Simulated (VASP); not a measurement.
# WC (P-6m2) in VASP: single point with LDA

Aim: the single point of WC with LDA.

All numbers are computed with VASP 6.6.1; they aren't measurements. Logs are shortened: lines on timing, memory, paths and dates and some standing lists are left out, and cuts for length are marked.

**1. The cell of the first run**

Symmetry: P-6m2, No. 187, hexagonal system. Conventional cell: a = 3.059 Å, b = 3.059 Å, c = 2.754 Å, α = 90.00°, β = 90.00°, γ = 120.00°. Within 3.1 Å of W (site symmetry -6m2) lie 6 C at 2.24 Å and 8 W at 2.75 to 3.06 Å. C (site symmetry -6m2) has 6 W at 2.24 Å and 8 C at 2.75 to 3.06 Å within 3.1 Å.

**2. Single point, LDA**

INCAR reads:

```
PREC = Accurate ; ENCUT = 600
EDIFF = 1E-6 ; ISMEAR = 0
SIGMA = 0.1 ; LREAL = F
LASPH = T ; NELM = 120
ALGO = Normal ; ISIF = 2
LWAVE = F ; LCHARG = T
GGA = CA ; LELF = T
LVHAR = T ; NBANDS = 16
GGA_COMPAT = F
```

KPOINTS reads:

```
Automatic mesh
0
Gamma
  12 12 13
```

POSCAR reads:

```
WC
1.0
    3.0592956230      0.0000000000      0.0000000000
   -1.5296478115      2.6494277272      0.0000000000
    0.0000000000      0.0000000000      2.7542797939
W C
1 1
Direct
    0.0000000000      0.0000000000      0.0000000000
    0.3333333333      0.6666666667      0.5000000000
```

Potentials or basis: VASP PAW LDA potentials, release 64 (W_sv, C).

Run with:

```bash
$ cat potpaw_LDA.64/W_sv/POTCAR potpaw_LDA.64/C/POTCAR > POTCAR
$ mpirun -np 1 vasp_std > vasp.out
```

OUTCAR:

```text
PREC = Accurate
   ENCUT = 600
   EDIFF = 1E-6
   ISMEAR = 0
   LREAL = F
   LASPH = T
   NELM = 120
   ISIF = 2
   GGA = CA

 ion  position               nearest neighbor table
   1  0.000  0.000  0.000-   2 2.24   2 2.24   2 2.24   2 2.24   2 2.24   2 2.24
   2  0.333  0.667  0.500-   1 2.24   1 2.24   1 2.24   1 2.24   1 2.24   1 2.24

  LATTYP: Found a hexagonal cell.
 ALAT       =     3.0592956230
 C/A-ratio  =     0.9002986744

  Lattice vectors:

 A1 = (   3.0592956230,   0.0000000000,   0.0000000000)
 A2 = (  -1.5296478115,   2.6494277272,   0.0000000000)
 A3 = (   0.0000000000,   0.0000000000,   2.7542797939)

Analysis of symmetry for initial positions (statically):
=====================================================================
 Subroutine PRICEL returns:
 Original cell was already a primitive cell.

 Routine SETGRP: Setting up the symmetry group for a
 hexagonal supercell.

 Subroutine GETGRP returns: Found 12 space group operations
 (whereof 12 operations were pure point group operations)
 out of a pool of 24 trial point group operations.

The static configuration has the point symmetry D_3h.

Analysis of symmetry for dynamics (positions and initial velocities):
=====================================================================
 Subroutine PRICEL returns:
 Original cell was already a primitive cell.

 Routine SETGRP: Setting up the symmetry group for a
 hexagonal supercell.

 Subroutine GETGRP returns: Found 12 space group operations
 (whereof 12 operations were pure point group operations)
 out of a pool of 24 trial point group operations.

The dynamic configuration has the point symmetry D_3h.

 Subroutine INISYM returns: Found 12 space group operations
 (whereof 12 operations are pure point group operations),
 and found     1 'primitive' translations

----------------------------------------------------------------------------------------

                                     Primitive cell

  volume of cell :      22.3245

  direct lattice vectors                    reciprocal lattice vectors
     3.059295623  0.000000000  0.000000000     0.326872628  0.188720000  0.000000000
    -1.529647812  2.649427727  0.000000000     0.000000000  0.377439999  0.000000000
     0.000000000  0.000000000  2.754279794     0.000000000  0.000000000  0.363071320

  length of vectors
     3.059295623  3.059295623  2.754279794     0.377439999  0.377439999  0.363071320

  position of ions in fractional coordinates (direct lattice)
     0.000000000  0.000000000  0.000000000
     0.333333333  0.666666667  0.500000000

  ion indices of the primitive-cell ions
   primitive index   ion index
                 1           1
                 2           2

----------------------------------------------------------------------------------------

 KPOINTS: Automatic mesh

Automatic generation of k-mesh.
 Grid dimensions read from file:
 generate k-points for:   12   12   13

 Generating k-lattice:

  Cartesian coordinates                     Fractional coordinates (reciprocal lattice)
     0.027239386  0.015726667  0.000000000     0.083333333 -0.000000000  0.000000000
     0.000000000  0.031453333  0.000000000     0.000000000  0.083333333  0.000000000
     0.000000000  0.000000000  0.027928563     0.000000000  0.000000000  0.076923077

  Length of vectors
     0.031453333  0.031453333  0.027928563

  Shift w.r.t. Gamma in fractional coordinates (k-lattice)
     0.000000000  0.000000000  0.000000000

 Subroutine IBZKPT returns following result:
 ===========================================

 Found    133 irreducible k-points:

 Following reciprocal coordinates:
            Coordinates               Weight
  0.000000  0.000000  0.000000      1.000000
  0.083333  0.000000  0.000000      6.000000
  0.166667  0.000000  0.000000      6.000000
  0.250000  0.000000  0.000000      6.000000
  0.333333  0.000000  0.000000      6.000000
  0.416667  0.000000  0.000000      6.000000
[... 16 lines left out ...]
  0.250000  0.000000  0.076923     12.000000
  0.333333  0.000000  0.076923     12.000000
 [... further k-points ...]
   k-points           NKPTS =    133   k-points in BZ     NKDIM =    133   number of bands    NBANDS=     16
   number of dos      NEDOS =    301   number of ions     NIONS =      2
   total plane-waves  NPLWV =  13824
   dimension x,y,z NGX =    24 NGY =   24 NGZ =   24
   dimension x,y,z NGXF=    48 NGYF=   48 NGZF=   48
   ions per type =               1   1
   NGX,Y,Z   is equivalent  to a cutoff of  13.04, 13.04, 14.49 a.u.
   NGXF,Y,Z  is equivalent  to a cutoff of  26.08, 26.08, 28.97 a.u.
 SYSTEM =  unknown system
   PREC   = accura    normal or accurate (medium, high low for compatibility)
   ISTART =      0    job   : 0-new  1-cont  2-samecut
   ICHARG =      2    charge: 1-file 2-atom 10-const
   ISPIN  =      1    spin polarized calculation?
   LNONCOLLINEAR =      F non collinear calculations
   LSORBIT =      F    spin-orbit coupling
   LASPH  =      T    aspherical Exc in radial PAW
   ENCUT  =  600.0 eV  44.10 Ry    6.64 a.u.   6.11  6.11  5.50*2*pi/ulx,y,z
   NELM   =    120;   NELMIN=  2; NELMDL= -5     # of ELM steps
   EDIFF  = 0.1E-05   stopping-criterion for ELM
   LREAL  =      F    real-space projection
   EDIFFG = 0.1E-04   stopping-criterion for IOM
   NSW    =      0    number of steps for IOM
   IBRION =     -1    ionic relax: 0-MD 1-quasi-New 2-CG
   NFREE  =      0    steps in history (QN), initial steepest desc. (CG)
   ISIF   =      2    stress and relaxation
   ISYM   =      2    0-nonsym 1-usesym 2-fastsym
   POTIM  = 0.5000    time-step for ionic-motion
   TEBEG  =    0.0;   TEEND  =   0.0 temperature during run
   PSTRESS=    0.0 pullay stress
   NELECT =      18.0000    total number of electrons
   NUPDOWN=      -1.0000    fix difference up-down
   EMIN   =  10.00;   EMAX   =-10.00  energy-range for DOS
   EFERMI =   0.00;   METHOD = LEGACY
   ISMEAR =     0;   SIGMA  =   0.10  broadening in eV -4-tet -1-fermi 0-gaus
   EFERMI_NEDOS =   21; number of points for ismear=-14 and -15
   IALGO  =     38    algorithm
   IMIX   =      4    mixing-type and parameters
     AMIX     =   0.40;   BMIX     =  1.00
     AMIX_MAG =   1.60;   BMIX_MAG =  1.00
  volume/ion in A,a.u.               =      11.16        75.33
  Fermi-wavevector in a.u.,A,eV,Ry     =   1.523720  2.879413 31.588950  2.321722
  Thomas-Fermi vector in A             =   2.632125
   LORBIT       =      0    0 simple, 1 ext, 2 COOP (PROOUT), +10 PAW based schemes
   GGA     = CA    functional components
   LHFCALC =     F    Hartree Fock is set to
   AEXX    =    0.0000 exact exchange contribution
   IVDW    =     0    specifies the selected vdW correction
   LEPSILON=     F    determine dielectric tensor
   LRPA    =     F    only Hartree local field effects (RPA)
 non-spin polarized calculation
 Gauss-broadening in eV      SIGMA  =   0.10
  energy-cutoff  :      600.00
  volume of cell :       22.32
 maximum number of plane-waves:       767
   NGX = 13   NGY = 13   NGZ = 11

 number of electron      18.0000000 magnetization

 Free energy of the ion-electron system (eV)
  ---------------------------------------------------
  ext. energy  EPLUGINS =         0.00000000
  ---------------------------------------------------
  free energy    TOTEN  =       -24.35034339 eV

  energy without entropy =      -24.34791063  energy(sigma->0) =      -24.34912701

 E-fermi :  10.0026     XC(G=0): -13.5604

 val. band max:        9.9912106307   @ k =   0.4167   0.0833   0.4615
 cond. band min:      10.0287960249   @ k =   0.3333   0.3333   0.0769
 fundamental gap:      0.0375853942
 Fermi energy:        10.0026057227

 k-point     1 :       0.0000    0.0000    0.0000
  band No.  band energies     occupation
      1     -63.6950      2.00000
      2     -27.9473      2.00000
      3     -27.9473      2.00000
      4     -27.7564      2.00000
      5      -3.8082      2.00000
      6       6.0450      2.00000
[... 8 lines left out ...]
     15      24.2202      0.00000
     16      25.5041      0.00000

 k-point     2 :       0.0833    0.0000    0.0000
  band No.  band energies     occupation
      1     -63.6930      2.00000
      2     -27.9825      2.00000
      3     -27.9554      2.00000
      4     -27.7524      2.00000
      5      -3.6509      2.00000
      6       5.8684      2.00000
[... 8 lines left out ...]
     15      23.7138      0.00000
     16      25.8280      0.00000

 k-point     3 :       0.1667    0.0000    0.0000
  band No.  band energies     occupation
      1     -63.6875      2.00000
      2     -28.0777      2.00000
      3     -27.9777      2.00000
      4     -27.7414      2.00000
      5      -3.2049      2.00000
      6       5.2492      2.00000
[... 8 lines left out ...]
     15      23.2928      0.00000
     16      26.7130      0.00000

 k-point     4 :       0.2500    0.0000    0.0000
  band No.  band energies     occupation
      1     -63.6800      2.00000
      2     -28.2054      2.00000
      3     -28.0079      2.00000
      4     -27.7263      2.00000
      5      -2.5463      2.00000
      6       4.5005      2.00000
[... 8 lines left out ...]
     15      23.3648      0.00000
     16      27.0149      0.00000

 k-point     5 :       0.3333    0.0000    0.0000
  band No.  band energies     occupation
      1     -63.6725      2.00000
      2     -28.3305      2.00000
      3     -28.0378      2.00000
      4     -27.7111      2.00000
      5      -1.8052      2.00000
      6       3.8388      2.00000
[... 8 lines left out ...]
     15      23.7302      0.00000
     16      25.5265      0.00000

 k-point     6 :       0.4167    0.0000    0.0000
  band No.  band energies     occupation
      1     -63.6670      2.00000
      2     -28.4206      2.00000
      3     -28.0597      2.00000
      4     -27.7000      2.00000
      5      -1.1790      2.00000
      6       3.3747      2.00000
[... 8 lines left out ...]
     15      22.6988      0.00000
     16      25.9075      0.00000

 k-point     7 :       0.5000    0.0000    0.0000
  band No.  band energies     occupation
      1     -63.6650      2.00000
      2     -28.4532      2.00000
      3     -28.0676      2.00000
      4     -27.6959      2.00000
      5      -0.9225      2.00000
      6       3.2011      2.00000
[... 8 lines left out ...]
     15      21.9736      0.00000
     16      26.4458      0.00000

 k-point     8 :       0.0833    0.0833    0.0000
  band No.  band energies     occupation
      1     -63.6892      2.00000
      2     -28.0459      2.00000
      3     -27.9724      2.00000
      4     -27.7449      2.00000
      5      -3.3489      2.00000
      6       5.4462      2.00000
[... 8 lines left out ...]
     15      23.3765      0.00000
     16      26.3606      0.00000

 k-point     9 :       0.1667    0.0833    0.0000
  band No.  band energies     occupation
      1     -63.6827      2.00000
      2     -28.1527      2.00000
      3     -28.0032      2.00000
      4     -27.7318      2.00000
      5      -2.7935      2.00000
      6       4.7806      2.00000
[... 8 lines left out ...]
     15      23.2990      0.00000
     16      27.0495      0.00000
[... 172 lines left out ...]
 k-point    19 :       0.3333    0.3333    0.0000
  band No.  band energies     occupation
      1     -63.6612      2.00000
      2     -28.3215      2.00000
      3     -28.2825      2.00000
      4     -27.6883      2.00000
      5      -0.3375      2.00000
      6       3.5783      2.00000
[... 8 lines left out ...]
     15      23.9427      0.00000
     16      24.3960      0.00000

 k-point    20 :       0.0000    0.0000    0.0769
  band No.  band energies     occupation
      1     -63.6916      2.00000
      2     -27.9420      2.00000
      3     -27.9420      2.00000
      4     -27.8124      2.00000
      5      -3.6621      2.00000
      6       6.0649      2.00000
[... 8 lines left out ...]
     15      24.5744      0.00000
     16      25.5828      0.00000

 k-point    21 :       0.0833    0.0000    0.0769
  band No.  band energies     occupation
      1     -63.6896      2.00000
      2     -27.9771      2.00000
      3     -27.9501      2.00000
      4     -27.8081      2.00000
      5      -3.5082      2.00000
      6       5.9439      2.00000
[... 8 lines left out ...]
     15      23.8379      0.00000
     16      25.8720      0.00000

 k-point    22 :       0.1667    0.0000    0.0769
  band No.  band energies     occupation
      1     -63.6841      2.00000
      2     -28.0719      2.00000
      3     -27.9722      2.00000
      4     -27.7965      2.00000
      5      -3.0727      2.00000
      6       5.3445      2.00000
[... 8 lines left out ...]
     15      23.2139      0.00000
     16      26.6796      0.00000

 k-point    23 :       0.2500    0.0000    0.0769
  band No.  band energies     occupation
      1     -63.6767      2.00000
      2     -28.1990      2.00000
      3     -28.0023      2.00000
      4     -27.7807      2.00000
      5      -2.4326      2.00000
      6       4.5877      2.00000
[... 8 lines left out ...]
     15      23.1523      0.00000
     16      26.8839      0.00000

 k-point    24 :       0.3333    0.0000    0.0769
  band No.  band energies     occupation
      1     -63.6692      2.00000
      2     -28.3235      2.00000
      3     -28.0321      2.00000
      4     -27.7649      2.00000
      5      -1.7168      2.00000
      6       3.9103      2.00000
[... 8 lines left out ...]
     15      23.4294      0.00000
     16      25.5658      0.00000

 [... further k-points ...]

------------------------ aborting loop because EDIFF is reached ----------------------------------------

  FORCE on cell =-STRESS in cart. coord.  units (eV):
  Direction    XX          YY          ZZ          XY          YZ          ZX
  --------------------------------------------------------------------------------------
  -------------------------------------------------------------------------------------
  Total       -5.8243697     -5.8243697      0.3208223      0.0000000     -0.0000000      0.0000000
  in kB     -418.0015919   -418.0015919     23.0246784      0.0000000     -0.0000000      0.0000000
  external PRESSURE =    -270.9928352 kB  Pullay stress =       0.0000000 kB

 VOLUME and BASIS-vectors are now :
 -----------------------------------------------------------------------------
  energy-cutoff  :      600.00
  volume of cell :       22.32
      direct lattice vectors                 reciprocal lattice vectors
     3.059295623  0.000000000  0.000000000     0.326872628  0.188720000  0.000000000
    -1.529647812  2.649427727  0.000000000     0.000000000  0.377439999  0.000000000
     0.000000000  0.000000000  2.754279794     0.000000000  0.000000000  0.363071320

 POSITION                                       TOTAL-FORCE (eV/Angst)
 -----------------------------------------------------------------------------------
      0.00000      0.00000      0.00000        -0.000000      0.000000      0.000000
     -0.00000      1.76629      1.37714         0.000000     -0.000000      0.000000
 -----------------------------------------------------------------------------------
    total drift:                                0.000000     -0.000000     -0.000000

  FREE ENERGIE OF THE ION-ELECTRON SYSTEM (eV)
  ---------------------------------------------------
  free  energy   TOTEN  =       -24.3503433851 eV

  energy  without entropy=      -24.3479106331  energy(sigma->0) =      -24.34912701
```

It took 22 s on 1 thread of Intel Xeon (Emerald Rapids), shared host; peak memory 0.18 GiB.

What came out:

```yaml
Free_energy: -24.3503 eV
Pressure: -27.1 GPa
Band_gap_on_the_k_mesh: zero (bands 9 and 10 overlap by 1.38 eV)
```

Caveat: the stress differs along the axes, from -42 to 2 GPa; spin-orbit coupling is left out, which moves the levels of the heavy elements.

The gap in the log of VASP goes by the Fermi energy; the results here count the filled bands.